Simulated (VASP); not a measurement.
Input of a VASP 6.6.1 run:

The input INCAR:

```
PREC = Accurate
ENCUT = 520
EDIFF = 1E-7
ISMEAR = 0
SIGMA = 0.02
LREAL = False
LASPH = True
NELM = 80
ALGO = Normal
ISIF = 2
LWAVE = False
LCHARG = False
GGA = PE
NBANDS = 15
```

Contents of KPOINTS:

```
Automatic mesh
0
Gamma
  6 6 6
```

POSCAR

```
CsCl
1.0
    4.1230000000      0.0000000000      0.0000000000
    0.0000000000      4.1230000000      0.0000000000
    0.0000000000      0.0000000000      4.1230000000
Cs Cl
1 1
Direct
    0.0000000000      0.0000000000      0.0000000000
    0.5000000000      0.5000000000      0.5545719137
```

Potentials or basis: VASP PAW PBE potentials, release 64 (Cs_sv, Cl).

Launch:

```sh
$ cat potpaw_PBE.64/Cs_sv/POTCAR potpaw_PBE.64/Cl/POTCAR > POTCAR
$ mpirun -np 1 vasp_std > vasp.out
```

(1) Predict the band gap on the k mesh.

(2) Predict the largest force.

(3) What does it give for the pressure?

Answers

(1) 5.26 eV, direct.

(2) 0.199 eV/Å.

(3) 1.3 GPa.

Caveat: the cell differs from its parent crystal (one atom moved); spin-orbit coupling is left out, which moves the levels of the heavy elements.

Time and hardware: the PBE single point behind this (2 atoms in its input) took 39 s (wall time) on one MPI rank of AMD EPYC 7R13 (Zen 3). The host was shared with other jobs.
